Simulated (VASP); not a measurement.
A run of VASP 6.6.1 is set up as follows.

INCAR

```
SYSTEM = SnSe2
ALGO     = Normal         ! electronic algorithm
EDIFF    = 1E-6           ! SCF threshold, eV
ENCUT    = 520            ! plane-wave cutoff, eV
ISIF     = 2              ! what is computed and relaxed
ISMEAR   = 0              ! smearing method
LASPH    = .True.         ! aspherical terms in the spheres
LCHARG   = .True.         ! write CHGCAR
LELF     = .True.         ! ELF
LREAL    = .False.        ! projectors in reciprocal space
LVHAR    = .True.       
LWAVE    = .False.        ! write WAVECAR
NBANDS   = 20             ! bands
NELM     = 100            ! most SCF steps
PREC     = Accurate       ! precision mode
SIGMA    = 0.05           ! smearing width, eV
```

Contents of KPOINTS:

```
k-points
0
Gamma
  9 9 6
  0 0 0
```

The input POSCAR:

```
SnSe2
1.0
    3.8109987816      0.0000000000      0.0000000000
   -1.9054993908      3.4241875746      0.0000000000
    0.0000000000      0.0000000000      6.1370000000
Sn Se
1 2
Direct
    0.0000000000      0.0000000000      0.0000000000
    0.3333333333      0.6666666667      0.2500000000
    0.6666666667      0.3333333333      0.7500000000
```

Potentials or basis: VASP PAW LDA potentials, release 64 (Sn_d, Se).

Command:

```bash
$ cat potpaw_LDA.64/Sn_d/POTCAR potpaw_LDA.64/Se/POTCAR > POTCAR
$ mpirun -np 1 vasp_std > vasp.out
```

Problem. Estimate the pressure.

Solution. -1.7 GPa.

Problem. What does it give for the band gap on the k mesh?

Solution. 0.39 eV (least direct gap 0.56 eV).

Problem. Predict the largest force.

Solution. 0.209 eV/Å.

Stress tensor (GPa, compression positive):
```
-1.25  0.00  0.00
 0.00 -3.81 -0.07
 0.00 -0.07 -0.14
```

Caveat: the cell differs from its parent crystal (strain +0.0375 x Voigt [0, 1, 0, 0, 0, 0]); semilocal functionals underestimate gaps, and a narrow one can read as zero; spin-orbit coupling is left out, which moves the levels of the heavy elements. A k mesh can miss the band edges.

Run time: the LDA single point behind this (3 atoms in its input) took 97 s (wall time) on one MPI rank of Intel Xeon Platinum 8488C (Sapphire Rapids). The host was shared with other jobs.
